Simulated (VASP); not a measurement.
Input of a VASP 6.6.1 run:

File INCAR:

```
  ALGO = Normal
  EDIFF = 1E-6
  ENCUT = 520
  ISIF = 2
  ISMEAR = -1
  LASPH = T
  LCHARG = T
  LELF = T
  LREAL = F
  LVHAR = T
  LWAVE = F
  NBANDS = 32
  NELM = 60
  PREC = Accurate
  SIGMA = 0.1
```

File KPOINTS:

```
k-points
0
Gamma
  6 6 6
```

POSCAR

```
TaTc
1.0
    3.1304013530      0.0000000000      0.0000000000
    0.0000000000      4.4305867217      0.0000000000
    0.0000000000      0.0000000000      4.4305867217
Tc Ta
2 2
Direct
    0.0000000000      0.0000000000      0.0000000000
    0.0000000000      0.5000000000      0.5000000000
    0.5000000000      0.0000000000      0.5000000000
    0.5000000000      0.5000000000      0.0000000000
```

Potentials or basis: VASP PAW LDA potentials, release 64 (Tc_pv, Ta_pv).

Launch:

```sh
$ cat potpaw_LDA.64/Tc_pv/POTCAR potpaw_LDA.64/Ta_pv/POTCAR > POTCAR
$ mpirun -np 1 vasp_std > vasp.out
```

(1) Estimate the band gap on the k mesh.

(2) Predict the pressure.

Answers

(1) zero (bands 24 and 25 overlap by 2.10 eV).

(2) 0.8 GPa.

Caveat: spin-orbit coupling is left out, which moves the levels of the heavy elements.

Time and hardware: the LDA single point behind this (4 atoms in its input) took 32 s of wall time on one MPI rank of Intel Xeon 6975P-C (Granite Rapids). The host was shared with other jobs, which can slow a run.
